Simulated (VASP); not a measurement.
Zr, 1 atom in the cell. Symmetry: P6/mmm, No. 191, hexagonal system. The conventional cell has a = 2.422 Å, b = 2.422 Å, c = 2.345 Å, α = 90.00°, β = 90.00°, γ = 120.00°. Zr (site symmetry 6/mmm) has 8 Zr at 2.34 to 2.42 Å within 3.1 Å. This isn't the form of Zr at room conditions, which is hcp.

```yaml
Program: VASP 6.6.1
Task: relaxation of cell and atoms
Functional: PBE
Potentials_or_basis: VASP PAW PBE potentials, release 64 (Zr_sv)
Cutoff: 600 eV
k_mesh: 18 × 18 × 17
Occupations: fermi-dirac, width 0.1 eV
Spin: no spin polarisation
Target_pressure: 200 GPa
Dipole_correction: no
Further_INCAR_settings: ALGO = Normal; EDIFF = 1e-06; IBRION = 2; EDIFFG = -0.005; NSW = 32; ISIF = 3
```

Potentials or basis: VASP PAW PBE potentials, release 64 (Zr_sv).

Command:

```console
$ cat potpaw_PBE.64/Zr_sv/POTCAR > POTCAR
$ mpirun -np 1 vasp_std > vasp.out
```

Hardware: 1 thread of Intel(R) Xeon(R) Platinum 8488C (Sapphire Rapids) (shared host).

**Question.** How long does it take, and how much memory?

**Answer.** Run time: 72 s on 1 thread of Intel(R) Xeon(R) Platinum 8488C (Sapphire Rapids), with other jobs on the host, peak memory 0.18 GiB. Counts: scf iterations 29, k points 333, ion steps 3.
